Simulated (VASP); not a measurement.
# Co2Ru (Fm-3m) in VASP: relaxation of cell and atoms with PBE

Aim: the relaxation of cell and atoms of Co2Ru with PBE.

Everything below comes from runs of VASP 6.6.1. Logs are shortened: lines on timing, memory, paths and dates and some standing lists are left out, and cuts for length are marked.

## 1. The cell of the first run

Symmetry: Fm-3m, No. 225, cubic system. Conventional cell: a = 5.544 Å, b = 5.544 Å, c = 5.544 Å, α = 90.00°, β = 90.00°, γ = 90.00°. Co (site symmetry -43m) has 4 Ru at 2.40 Å and 6 Co at 2.77 Å within 3.2 Å. Ru (site symmetry m-3m) has 8 Co at 2.40 Å within 3.2 Å.

## 2. Relaxation of cell and atoms, PBE, collinear spin, ferromagnetic start

Contents of INCAR:

```
PREC = Accurate
ENCUT = 600
EDIFF = 1E-6
ISMEAR = 0
SIGMA = 0.1
LREAL = False
LASPH = True
NELM = 150
ALGO = Fast
ISIF = 3
LWAVE = False
LCHARG = False
ISPIN = 2
MAGMOM = 1.1 1.1 0.49
LORBIT = 11
LMAXMIX = 4
GGA = PE
IBRION = 2
NSW = 100
EDIFFG = -0.01
```

Contents of KPOINTS:

```
regular mesh
0
Gamma
  14 14 14
```

Contents of POSCAR:

```
Co2Ru
1.0
    0.0000000000      2.7718567171      2.7718567171
    2.7718567171      0.0000000000      2.7718567171
    2.7718567171      2.7718567171      0.0000000000
Co Ru
2 1
Direct
    0.2500000000      0.2500000000      0.2500000000
    0.7500000000      0.7500000000      0.7500000000
    0.0000000000      0.0000000000      0.0000000000
```

Potentials or basis: VASP PAW PBE potentials, release 64 (Co, Ru_pv).

Started as:

```sh
cat potpaw_PBE.64/Co/POTCAR potpaw_PBE.64/Ru_pv/POTCAR > POTCAR
mpirun -np 1 vasp_std > vasp.out
```

OUTCAR:

```text
PREC = Accurate
   ENCUT = 600
   EDIFF = 1E-6
   ISMEAR = 0
   LREAL = False
   LASPH = True
   NELM = 150
   ISIF = 3
   ISPIN = 2
   LORBIT = 11
   GGA = PE
   IBRION = 2
   NSW = 100
   EDIFFG = -0.01

 ion  position               nearest neighbor table
   1  0.250  0.250  0.250-   3 2.40   3 2.40   3 2.40   3 2.40   2 2.77   2 2.77   2 2.77   2 2.77
                             2 2.77   2 2.77
   2  0.750  0.750  0.750-   3 2.40   3 2.40   3 2.40   3 2.40   1 2.77   1 2.77   1 2.77   1 2.77
                             1 2.77   1 2.77
   3  0.000  0.000  0.000-   2 2.40   2 2.40   2 2.40   1 2.40   1 2.40   1 2.40   2 2.40   1 2.40

  LATTYP: Found a face centered cubic cell.
 ALAT       =     5.5437134342

  Lattice vectors:

 A1 = (   0.0000000000,   2.7718567171,   2.7718567171)
 A2 = (   2.7718567171,   0.0000000000,   2.7718567171)
 A3 = (   2.7718567171,   2.7718567171,   0.0000000000)

Analysis of symmetry for initial positions (statically):
=====================================================================
 Subroutine PRICEL returns:
 Original cell was already a primitive cell.

 Routine SETGRP: Setting up the symmetry group for a
 face centered cubic supercell.

 Subroutine GETGRP returns: Found 48 space group operations
 (whereof 48 operations were pure point group operations)
 out of a pool of 48 trial point group operations.

The static configuration has the point symmetry O_h .

Analysis of symmetry for dynamics (positions and initial velocities):
=====================================================================
 Subroutine PRICEL returns:
 Original cell was already a primitive cell.

 Routine SETGRP: Setting up the symmetry group for a
 face centered cubic supercell.

 Subroutine GETGRP returns: Found 48 space group operations
 (whereof 48 operations were pure point group operations)
 out of a pool of 48 trial point group operations.

The dynamic configuration has the point symmetry O_h .

Analysis of structural, dynamic, and magnetic symmetry:
=====================================================================
 Subroutine PRICEL returns:
 Original cell was already a primitive cell.

 Routine SETGRP: Setting up the symmetry group for a
 face centered cubic supercell.

 Subroutine GETGRP returns: Found 48 space group operations
 (whereof 48 operations were pure point group operations)
 out of a pool of 48 trial point group operations.

The overall configuration has the point symmetry O_h .

[... 114 lines left out ...]
   EFERMI =   0.00;   METHOD = LEGACY
   ISMEAR =     0;   SIGMA  =   0.10  broadening in eV -4-tet -1-fermi 0-gaus
   EFERMI_NEDOS =   21; number of points for ismear=-14 and -15
   IALGO  =     68    algorithm
   IMIX   =      4    mixing-type and parameters
     AMIX     =   0.40;   BMIX     =  1.00
     AMIX_MAG =   1.60;   BMIX_MAG =  1.00
  volume/ion in A,a.u.               =      14.20        95.81
  Fermi-wavevector in a.u.,A,eV,Ry     =   1.488255  2.812394 30.135588  2.214903
  Thomas-Fermi vector in A             =   2.601313
   LORBIT       =     11    0 simple, 1 ext, 2 COOP (PROOUT), +10 PAW based schemes
   GGA     = PE    functional components
   LHFCALC =     F    Hartree Fock is set to
   AEXX    =    0.0000 exact exchange contribution
   IVDW    =     0    specifies the selected vdW correction
   LEPSILON=     F    determine dielectric tensor
   LRPA    =     F    only Hartree local field effects (RPA)
 conjugate gradient relaxation of ions
 spin polarized calculation
 RMM-DIIS sequential band-by-band and
 Gauss-broadening in eV      SIGMA  =   0.10
  energy-cutoff  :      600.00
  volume of cell :       42.59
 maximum number of plane-waves:      1436
   NGX = 15   NGY = 15   NGZ = 15

--------------------------------------- Ionic step        1  -------------------------------------------

 number of electron      31.9999999 magnetization       2.2804866

 Free energy of the ion-electron system (eV)
  ---------------------------------------------------
  ext. energy  EPLUGINS =         0.00000000
  ---------------------------------------------------
  free energy    TOTEN  =       -21.05711656 eV

  energy without entropy =      -21.03949127  energy(sigma->0) =      -21.04830392

------------------------ aborting loop because EDIFF is reached ----------------------------------------

  FORCE on cell =-STRESS in cart. coord.  units (eV):
  Direction    XX          YY          ZZ          XY          YZ          ZX
  --------------------------------------------------------------------------------------
  -------------------------------------------------------------------------------------
  Total       -0.1785325     -0.1785325     -0.1785325     -0.0000000     -0.0000000     -0.0000000
  in kB       -6.7156110     -6.7156110     -6.7156110     -0.0000000     -0.0000000     -0.0000000
  external PRESSURE =      -6.7156110 kB  Pullay stress =       0.0000000 kB
[... 61 lines left out ...]
--------------------------------------- Ionic step        3  -------------------------------------------

 number of electron      32.0000002 magnetization       2.2701074

 Free energy of the ion-electron system (eV)
  ---------------------------------------------------
  ext. energy  EPLUGINS =         0.00000000
  ---------------------------------------------------
  free energy    TOTEN  =       -21.05748117 eV

  energy without entropy =      -21.04001878  energy(sigma->0) =      -21.04874997

 E-fermi :   8.5674     XC(G=0): -12.3752

 val. band max:        8.5661837264   @ k =   0.1429   0.0000   0.0000
 cond. band min:       8.5724933839   @ k =  -0.2143   0.2143   0.0714
 fundamental gap:      0.0063096576
 Fermi energy:         8.5674079783

 spin component 1

 k-point     1 :       0.0000    0.0000    0.0000
  band No.  band energies     occupation
      1     -34.5879      1.00000
      2     -34.5879      1.00000
      3     -34.5879      1.00000
      4       1.2349      1.00000
      5       4.0737      1.00000
      6       4.0737      1.00000
[... 565 lines left out ...]
     20      13.7345      0.00000
     21      15.3226      0.00000

 [... further k-points ...]

 spin component 2

 k-point     1 :       0.0000    0.0000    0.0000
  band No.  band energies     occupation
      1     -34.1996      1.00000
      2     -34.1996      1.00000
      3     -34.1996      1.00000
      4       1.2521      1.00000
      5       4.8343      1.00000
      6       4.8343      1.00000
[... 597 lines left out ...]
  FREE ENERGIE OF THE ION-ELECTRON SYSTEM (eV)
  ---------------------------------------------------
  free  energy   TOTEN  =       -21.0574811656 eV

  energy  without entropy=      -21.0400187819  energy(sigma->0) =      -21.04874997

 reached required accuracy - stopping structural energy minimisation

 total charge

# of ion       s       p       d       tot
------------------------------------------
    1        0.508   0.423   7.293   8.224
    2        0.508   0.423   7.293   8.224
    3        0.453   6.294   5.992  12.739
--------------------------------------------------
tot          1.469   7.140  20.578  29.187

 magnetization (x)

# of ion       s       p       d       tot
------------------------------------------
    1        0.003  -0.020   0.952   0.935
    2        0.003  -0.020   0.952   0.935
    3       -0.013  -0.020   0.481   0.448
--------------------------------------------------
tot         -0.007  -0.061   2.386   2.319
```

Run time: 11 min. Hardware: 1 thread of Oxide Virtual Turin-like, shared host; peak memory 0.31 GiB.

What came out:

| Quantity | Value |
| --- | --- |
| Free energy | -21.0575 eV |
| Relaxed volume | 14.14 Å³/atom |
| Relaxed cell | a = 3.915 Å, b = 3.915 Å, c = 3.915 Å, α = 60.00°, β = 60.00°, γ = 60.00° |
| Space group after relaxing (to 0.1 Å) | Fm-3m (No. 225) |
| Energy gained by relaxing | 0.1 meV/atom |
| Ionic steps | 3 |
| Pressure after relaxing | 0.0 GPa |
| Net moment | 2.27 μB per cell |
| Site moments | Co +0.94; Ru +0.45 μB |
| Valence electrons inside the program's atomic spheres | Co 8.22; Ru 12.74 |

Step by step:
```tsv
step	energy change (eV)	largest force (eV/Å)	pressure (GPa)	volume (Å³)
1	0.0000	0.0000	-0.67	42.59
2	0.0002	0.0000	0.86	42.23
3	-0.0004	0.0000	-0.02	42.43
```

Final structure:
```
CELL_PARAMETERS angstrom
0.00000 2.76825 2.76825
2.76825 0.00000 2.76825
2.76825 2.76825 0.00000
ATOMIC_POSITIONS crystal
Co 0.25000 0.25000 0.25000
Co 0.75000 0.75000 0.75000
Ru 0.00000 0.00000 0.00000
```

Levels at points of the mesh, in eV from the Fermi level:
Spin up:
| k point | band 13 | band 14 | band 15 | band 16 | band 17 | band 18 | band 19 | band 20 | band 21 |
| --- | --- | --- | --- | --- | --- | --- | --- | --- | --- |
| (0.00, 0.00, 0.00) | -0.85 | -0.85 | -0.43 | -0.43 | -0.43 | 0.04 | 0.04 | 10.80 | 10.81 |
| (0.50, 0.00, 0.00) | -1.67 | -1.67 | -1.21 | -0.48 | -0.48 | 0.42 | 0.42 | 1.52 | 7.53 |
| (0.50, 0.50, 0.00) | -1.62 | -1.04 | -0.89 | -0.70 | 0.66 | 0.66 | 0.72 | 1.77 | 2.44 |
Spin down:
| k point | band 12 | band 13 | band 14 | band 15 | band 16 | band 17 | band 18 | band 19 |
| --- | --- | --- | --- | --- | --- | --- | --- | --- |
| (0.00, 0.00, 0.00) | -2.03 | 0.21 | 0.21 | 0.21 | 0.64 | 0.64 | 1.00 | 1.00 |
| (0.50, 0.00, 0.00) | -1.29 | -0.83 | -0.83 | -0.67 | 0.63 | 0.63 | 1.02 | 1.02 |
| (0.50, 0.50, 0.00) | -0.96 | -0.96 | -0.32 | 0.42 | 0.60 | 1.21 | 1.21 | 1.76 |
